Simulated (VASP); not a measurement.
# Si3Cl2 (R32) in VASP: single point with PBE

Aim: the single point of Si3Cl2 with PBE.

Everything below comes from runs of VASP 6.6.1. Logs are shortened: lines on timing, memory, paths and dates and some standing lists are left out, and cuts for length are marked.

### 1 The cell of the first run

It takes space group R32 (No. 155, trigonal). Conventional cell: a = 6.636 Å, b = 6.636 Å, c = 7.842 Å, α = 90.00°, β = 90.00°, γ = 120.00°. Si (site symmetry 2) has 4 Cl at 2.58 to 2.99 Å and 4 Si at 2.75 to 2.83 Å within 3.4 Å. Cl (site symmetry 3) has 6 Si at 2.58 to 2.99 Å and 1 Cl at 2.79 Å within 3.4 Å.

The cell was built from a structure type or drawn by symmetry, and may not be a known phase.

### 2 Single point, PBE

Contents of INCAR:

```
SYSTEM = Si3Cl2
PREC = Accurate
ENCUT = 500
EDIFF = 1E-6
ISMEAR = 0
SIGMA = 0.2
LREAL = .False.
LASPH = .True.
NELM = 120
ALGO = Normal
ISIF = 2
LWAVE = .False.
LCHARG = .True.
GGA = PE
LELF = .True.
LVHAR = .True.
NBANDS = 21
GGA_COMPAT = .False.
```

Contents of KPOINTS:

```
regular mesh
0
Gamma
  4 4 4
  0 0 0
```

Contents of POSCAR:

```
Si3Cl2
1.0
    3.3178866728      1.9155827620      2.6139789352
   -3.3178866728      1.9155827620      2.6139789352
    0.0000000000     -3.8311655290      2.6139789315
Si Cl
3 2
Direct
    0.5000000000      0.2606587184      0.7393412816
    0.7393412816      0.5000000000      0.2606587184
    0.2606587184      0.7393412816      0.5000000000
    0.1777046098      0.1777046098      0.1777046098
    0.8222953902      0.8222953902      0.8222953902
```

Potentials or basis: VASP PAW PBE potentials, release 64 (Si, Cl).

Run with:

```bash
> cat potpaw_PBE.64/Si/POTCAR potpaw_PBE.64/Cl/POTCAR > POTCAR
> mpirun -np 1 vasp_std > vasp.out
```

OUTCAR:

```text
SYSTEM = Si3Cl2
   PREC = Accurate
   ENCUT = 500
   EDIFF = 1E-6
   ISMEAR = 0
   LREAL = .False.
   LASPH = .True.
   NELM = 120
   ISIF = 2
   GGA = PE

 ion  position               nearest neighbor table
   1  0.500  0.261  0.739-   4 2.58   5 2.58   2 2.75   3 2.75   2 2.83   3 2.83
   2  0.739  0.500  0.261-   5 2.58   4 2.58   1 2.75   3 2.75   1 2.83   3 2.83
   3  0.261  0.739  0.500-   4 2.58   5 2.58   1 2.75   2 2.75   1 2.83   2 2.83
   4  0.178  0.178  0.178-   1 2.58   3 2.58   2 2.58
   5  0.822  0.822  0.822-   2 2.58   3 2.58   1 2.58

  LATTYP: Found a trigonal (rhomboedric) cell.
 ALAT       =     4.6379645498
 COS(alpha) =    -0.0235244983

  Lattice vectors:

 A1 = (   3.3178866728,   1.9155827620,   2.6139789352)
 A2 = (  -3.3178866728,   1.9155827620,   2.6139789352)
 A3 = (   0.0000000000,  -3.8311655290,   2.6139789315)

Analysis of symmetry for initial positions (statically):
=====================================================================
 Subroutine PRICEL returns:
 Original cell was already a primitive cell.

 Routine SETGRP: Setting up the symmetry group for a
 trigonal (rhombohedral) supercell.

 Subroutine GETGRP returns: Found  6 space group operations
 (whereof  6 operations were pure point group operations)
 out of a pool of 12 trial point group operations.

The static configuration has the point symmetry D_3 .

Analysis of symmetry for dynamics (positions and initial velocities):
=====================================================================
 Subroutine PRICEL returns:
 Original cell was already a primitive cell.

 Routine SETGRP: Setting up the symmetry group for a
 trigonal (rhombohedral) supercell.

 Subroutine GETGRP returns: Found  6 space group operations
 (whereof  6 operations were pure point group operations)
 out of a pool of 12 trial point group operations.

The dynamic configuration has the point symmetry D_3 .

 Subroutine INISYM returns: Found  6 space group operations
 (whereof  6 operations are pure point group operations),
 and found     1 'primitive' translations

----------------------------------------------------------------------------------------

                                     Primitive cell

  volume of cell :      99.6818

  direct lattice vectors                    reciprocal lattice vectors
     3.317886673  1.915582762  2.613978935     0.150698336  0.087005725  0.127519518
    -3.317886673  1.915582762  2.613978935    -0.150698336  0.087005725  0.127519518
     0.000000000 -3.831165529  2.613978932     0.000000000 -0.174011450  0.127519518

  length of vectors
     4.637964550  4.637964550  4.637964550     0.215734123  0.215734123  0.215734123

  position of ions in fractional coordinates (direct lattice)
     0.500000000  0.260658718  0.739341282
     0.739341282  0.500000000  0.260658718
     0.260658718  0.739341282  0.500000000
     0.177704610  0.177704610  0.177704610
     0.822295390  0.822295390  0.822295390

  ion indices of the primitive-cell ions
   primitive index   ion index
                 1           1
                 2           2
                 3           3
                 4           4
                 5           5

----------------------------------------------------------------------------------------

 KPOINTS: regular mesh

Automatic generation of k-mesh.
 Grid dimensions read from file:
 generate k-points for:    4    4    4

 Generating k-lattice:

  Cartesian coordinates                     Fractional coordinates (reciprocal lattice)
     0.037674584  0.021751431  0.031879879     0.250000000  0.000000000  0.000000000
    -0.037674584  0.021751431  0.031879879     0.000000000  0.250000000  0.000000000
     0.000000000 -0.043502862  0.031879879     0.000000000  0.000000000  0.250000000

  Length of vectors
     0.053933531  0.053933531  0.053933531

  Shift w.r.t. Gamma in fractional coordinates (k-lattice)
     0.000000000  0.000000000  0.000000000

 Subroutine IBZKPT returns following result:
 ===========================================

 Found     13 irreducible k-points:

 Following reciprocal coordinates:
            Coordinates               Weight
  0.000000  0.000000  0.000000      1.000000
  0.250000 -0.000000  0.000000      6.000000
  0.500000 -0.000000  0.000000      3.000000
  0.250000  0.250000  0.000000      6.000000
  0.500000  0.250000 -0.000000     12.000000
 -0.250000  0.250000  0.000000      6.000000
  0.500000  0.500000  0.000000      3.000000
  0.250000  0.250000  0.250000      2.000000
  0.500000  0.250000  0.250000      6.000000
 -0.250000  0.250000  0.250000      6.000000
  0.500000  0.500000  0.250000      6.000000
 -0.250000  0.500000  0.250000      6.000000
  0.500000  0.500000  0.500000      1.000000
   k-points           NKPTS =     13   k-points in BZ     NKDIM =     13   number of bands    NBANDS=     21
   number of dos      NEDOS =    301   number of ions     NIONS =      5
   total plane-waves  NPLWV =  46656
   dimension x,y,z NGX =    36 NGY =   36 NGZ =   36
   dimension x,y,z NGXF=    72 NGYF=   72 NGZF=   72
   ions per type =               3   2
   NGX,Y,Z   is equivalent  to a cutoff of  12.90, 12.90, 12.90 a.u.
   NGXF,Y,Z  is equivalent  to a cutoff of  25.81, 25.81, 25.81 a.u.
 SYSTEM =  Si3Cl2
   PREC   = accura    normal or accurate (medium, high low for compatibility)
   ISTART =      0    job   : 0-new  1-cont  2-samecut
   ICHARG =      2    charge: 1-file 2-atom 10-const
   ISPIN  =      1    spin polarized calculation?
   LNONCOLLINEAR =      F non collinear calculations
   LSORBIT =      F    spin-orbit coupling
   LASPH  =      T    aspherical Exc in radial PAW
   ENCUT  =  500.0 eV  36.75 Ry    6.06 a.u.   8.46  8.46  8.46*2*pi/ulx,y,z
   NELM   =    120;   NELMIN=  2; NELMDL= -5     # of ELM steps
   EDIFF  = 0.1E-05   stopping-criterion for ELM
   LREAL  =      F    real-space projection
   EDIFFG = 0.1E-04   stopping-criterion for IOM
   NSW    =      0    number of steps for IOM
   IBRION =     -1    ionic relax: 0-MD 1-quasi-New 2-CG
   NFREE  =      0    steps in history (QN), initial steepest desc. (CG)
   ISIF   =      2    stress and relaxation
   ISYM   =      2    0-nonsym 1-usesym 2-fastsym
   POTIM  = 0.5000    time-step for ionic-motion
   TEBEG  =    0.0;   TEEND  =   0.0 temperature during run
   PSTRESS=    0.0 pullay stress
   NELECT =      26.0000    total number of electrons
   NUPDOWN=      -1.0000    fix difference up-down
   EMIN   =  10.00;   EMAX   =-10.00  energy-range for DOS
   EFERMI =   0.00;   METHOD = LEGACY
   ISMEAR =     0;   SIGMA  =   0.20  broadening in eV -4-tet -1-fermi 0-gaus
   EFERMI_NEDOS =   21; number of points for ismear=-14 and -15
   IALGO  =     38    algorithm
   IMIX   =      4    mixing-type and parameters
     AMIX     =   0.40;   BMIX     =  1.00
     AMIX_MAG =   1.60;   BMIX_MAG =  1.00
  volume/ion in A,a.u.               =      19.94       134.54
  Fermi-wavevector in a.u.,A,eV,Ry     =   1.045990  1.976634 14.886055  1.094094
  Thomas-Fermi vector in A             =   2.180809
   LORBIT       =      0    0 simple, 1 ext, 2 COOP (PROOUT), +10 PAW based schemes
   GGA     = PE    functional components
   LHFCALC =     F    Hartree Fock is set to
   AEXX    =    0.0000 exact exchange contribution
   IVDW    =     0    specifies the selected vdW correction
   LEPSILON=     F    determine dielectric tensor
   LRPA    =     F    only Hartree local field effects (RPA)
 non-spin polarized calculation
 Gauss-broadening in eV      SIGMA  =   0.20
  energy-cutoff  :      500.00
  volume of cell :       99.68
 maximum number of plane-waves:      2544
 NGX is ok and might be reduce to    36
   NGX = 17   NGY = 17   NGZ = 17

 number of electron      25.9999999 magnetization

 Free energy of the ion-electron system (eV)
  ---------------------------------------------------
  ext. energy  EPLUGINS =         0.00000000
  ---------------------------------------------------
  free energy    TOTEN  =       -17.49169842 eV

  energy without entropy =      -17.42671510  energy(sigma->0) =      -17.45920676

 E-fermi :   5.6282     XC(G=0):  -9.6857

 val. band max:        5.5652517497   @ k =   0.5000   0.2500  -0.0000
 cond. band min:       5.6336358902   @ k =   0.5000   0.5000   0.0000
 fundamental gap:      0.0683841405
 Fermi energy:         5.6282333039

 k-point     1 :       0.0000    0.0000    0.0000
  band No.  band energies     occupation
      1     -11.4015      2.00000
      2     -10.2716      2.00000
      3      -3.2709      2.00000
      4      -1.4001      2.00000
      5      -1.4001      2.00000
      6       0.2934      2.00000
[... 13 lines left out ...]
     20      10.8052      0.00000
     21      11.1718      0.00000

 k-point     2 :       0.2500   -0.0000    0.0000
  band No.  band energies     occupation
      1     -11.2810      2.00000
      2     -10.3591      2.00000
      3      -3.5002      2.00000
      4      -1.8781      2.00000
      5      -0.7145      2.00000
      6       0.0113      2.00000
[... 13 lines left out ...]
     20      10.7989      0.00000
     21      11.0871      0.00000

 k-point     3 :       0.5000   -0.0000    0.0000
  band No.  band energies     occupation
      1     -11.1206      2.00000
      2     -10.4877      2.00000
      3      -3.7438      2.00000
      4      -1.8409      2.00000
      5      -0.3977      2.00000
      6      -0.0395      2.00000
[... 13 lines left out ...]
     20      11.1558      0.00000
     21      11.3737      0.00000
[... 193 lines left out ...]
 k-point    12 :      -0.2500    0.5000    0.2500
  band No.  band energies     occupation
      1     -10.9999      2.00000
      2     -10.4768      2.00000
      3      -3.6457      2.00000
      4      -2.5851      2.00000
      5      -1.2115      2.00000
      6      -0.6612      2.00000
[... 13 lines left out ...]
     20      11.3635      0.00000
     21      11.7510      0.00000

 k-point    13 :       0.5000    0.5000    0.5000
  band No.  band energies     occupation
      1     -10.8771      2.00000
      2     -10.4764      2.00000
      3      -2.7715      2.00000
      4      -2.7715      2.00000
      5      -2.3259      2.00000
      6      -1.1088      2.00000
[... 13 lines left out ...]
     20      10.9107      0.00000
     21      12.5815      0.00000

------------------------ aborting loop because EDIFF is reached ----------------------------------------

  FORCE on cell =-STRESS in cart. coord.  units (eV):
  Direction    XX          YY          ZZ          XY          YZ          ZX
  --------------------------------------------------------------------------------------
  -------------------------------------------------------------------------------------
  Total       -0.2436121     -0.2436121      0.2211208      0.0000000     -0.0000000      0.0000000
  in kB       -3.9155584     -3.9155584      3.5540568      0.0000000     -0.0000000      0.0000000
  external PRESSURE =      -1.4256866 kB  Pullay stress =       0.0000000 kB

 VOLUME and BASIS-vectors are now :
 -----------------------------------------------------------------------------
  energy-cutoff  :      500.00
  volume of cell :       99.68
      direct lattice vectors                 reciprocal lattice vectors
     3.317886673  1.915582762  2.613978935     0.150698336  0.087005725  0.127519518
    -3.317886673  1.915582762  2.613978935    -0.150698336  0.087005725  0.127519518
     0.000000000 -3.831165529  2.613978932     0.000000000 -0.174011450  0.127519518

 POSITION                                       TOTAL-FORCE (eV/Angst)
 -----------------------------------------------------------------------------------
      0.79411     -1.37543      3.92097        -0.006251      0.010827      0.000000
      0.79411      1.37543      3.92097        -0.006251     -0.010827     -0.000000
     -1.58821     -0.00000      3.92097         0.012502     -0.000000     -0.000000
      0.00000     -0.00000      1.39355         0.000000      0.000000     -0.016674
      0.00000     -0.00000      6.44839         0.000000     -0.000000      0.016674
 -----------------------------------------------------------------------------------
    total drift:                                0.000000      0.000000     -0.000000

  FREE ENERGIE OF THE ION-ELECTRON SYSTEM (eV)
  ---------------------------------------------------
  free  energy   TOTEN  =       -17.4916984233 eV

  energy  without entropy=      -17.4267150972  energy(sigma->0) =      -17.45920676
```

Run time: 21 s. Hardware: 1 thread of Intel Xeon Platinum 8488C (Sapphire Rapids), shared host; peak memory 0.2 GiB.

What came out:

| Item | Value |
| --- | --- |
| Free energy | -17.4917 eV |
| Pressure | -0.1 GPa |
| Largest force | 0.017 eV/Å |
| Band gap on the k mesh | zero (bands 13 and 14 overlap by 1.28 eV) |

Forces on the atoms (eV/Å):
```
Si  -0.006  0.011  0.000
Si  -0.006 -0.011  0.000
Si   0.013  0.000  0.000
Cl   0.000  0.000 -0.017
Cl   0.000  0.000  0.017
```

Levels at points of the mesh, in eV from the Fermi level:
```csv
k point,band 10,band 11,band 12,band 13,band 14,band 15,band 16,band 17
"(0.00, 0.00, 0.00)",-3.18,-3.18,-1.39,0.20,0.20,1.86,1.86,3.47
"(0.50, 0.00, 0.00)",-3.15,-1.97,-1.65,0.01,0.20,1.27,1.96,3.18
"(0.50, 0.50, 0.00)",-3.63,-2.58,-1.29,0.01,0.73,2.10,2.50,3.94
"(0.50, 0.50, 0.50)",-1.93,-1.93,-0.16,1.07,1.48,1.48,3.25,4.88
```
